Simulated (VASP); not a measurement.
Set up this calculation in VASP 6.6.1, as the native input.

* Task: single point
* Functional: LDA
* Potentials or basis: VASP PAW LDA potentials, release 64 (Ta_sv_GW, C)
* Cutoff: 700 eV
* k mesh: 10 × 10 × 10
* Occupations: fermi-dirac, width 0.05 eV
* Spin: no spin polarisation
* Dipole correction: no
* Further INCAR settings: ALGO = Normal; EDIFF = 1e-06; NBANDS = 16

The structure of TaC lies in POSCAR:

```
TaC
1.0
    0.0000000000      2.1929557765      2.1929557765
    2.1929557765      0.0000000000      2.1929557765
    2.1929557765      2.1929557765      0.0000000000
Ta C
1 1
Direct
    0.0000000000      0.0000000000      0.0000000000
    0.5000000000      0.5000000000      0.5000000000
```

The input as run:

INCAR

```
SYSTEM = TaC
  PREC = Accurate
  ENCUT = 700
  EDIFF = 1E-6
  ISMEAR = -1
  SIGMA = 0.05
  LREAL = .False.
  LASPH = .True.
  NELM = 120
  ALGO = Normal
  ISIF = 2
  LWAVE = .False.
  LCHARG = .True.
  GGA = CA
  LELF = .True.
  LVHAR = .True.
  NBANDS = 16
  GGA_COMPAT = .False.
```

KPOINTS

```
regular mesh
0
Gamma
  10 10 10
  0 0 0
```

Potentials or basis: VASP PAW LDA potentials, release 64 (Ta_sv_GW, C).

Launch:

```console
$ cat potpaw_LDA.64/Ta_sv_GW/POTCAR potpaw_LDA.64/C/POTCAR > POTCAR
$ mpirun -np 1 vasp_std > vasp.out
```

It gave:

```yaml
Pressure: 8.1 GPa
Band_gap_on_the_k_mesh: zero (an odd number of electrons rules out a gap without spin polarisation)
```

Caveat: the cell stands under pressure; spin-orbit coupling is left out, which moves the levels of the heavy elements; an odd number of electrons without spin polarisation forces a metal; a magnetic or distorted state may lie lower.

Wall time 23 s on 1 thread of Intel(R) Xeon(R) Platinum 8259CL CPU @ 2.50GHz (Skylake/Cascade Lake), on a shared host, peak memory 0.16 GiB.
